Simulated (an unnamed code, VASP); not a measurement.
**As in VASP and in the unnamed code**

```
As
1.0
     1.88080    1.08588    3.51406
    -1.88080    1.08588    3.51406
     0.00000   -2.17176    3.51406
As
2
Cartesian
  0.0000 0.0000 2.3825
  0.0000 0.0000 8.1597
```

Alike in both runs: functional PBEsol; k mesh 9 × 9 × 9; occupations fermi-dirac, width 0.05 eV; non-collinear spin, spin-orbit coupling.

```csv
,VASP,unnamed code
version,VASP 6.6.1,unnamed code
potentials or method,"VASP PAW PBE potentials, release 64 (As_d)",unnamed-code PAW
plane-wave cutoff (eV),510,420
valence electrons in the cell,30,30
task,single point,band structure
```

The unnamed code gave:

| Quantity | Value |
| --- | --- |
| pressure (GPa) | 0.3 |
| traceless stress, the component that is largest in VASP (GPa) | -0.47 |
| rms of the force components (eV/Å) | 0.213 |

Problem. What did VASP give for the same quantities?

Solution. Pressure (GPa): 0.5; traceless stress, the component that is largest in VASP (GPa): -0.50; rms of the force components (eV/Å): 0.219.

VASP's potentials were made for PBE, not for PBEsol. Atom by atom the forces differ by 0.006 eV/Å (rms over components). The functional is the same, so the differences come from potentials, cutoffs and numerics.

Cost of the runs:

|  | VASP | unnamed code |
| --- | --- | --- |
| wall time | not given | 24 s |
| run on | 1 core | 2 threads |
| processor | Intel Xeon Platinum 8259CL (Skylake/Cascade Lake) | Arm Neoverse V1 |
| launch command | `mpirun -np 1 vasp_ncl > vasp.out` | `dft run input.yaml --threads 2 --pin off --max-ram 5632MiB --backend cpu --events-out ev --progress --plain --runs-dir out` |

Each run was timed once on a shared host, so it is rough. A run may also have computed things that aren't shown. The unnamed code was a development build. These times show the scale of the cost.
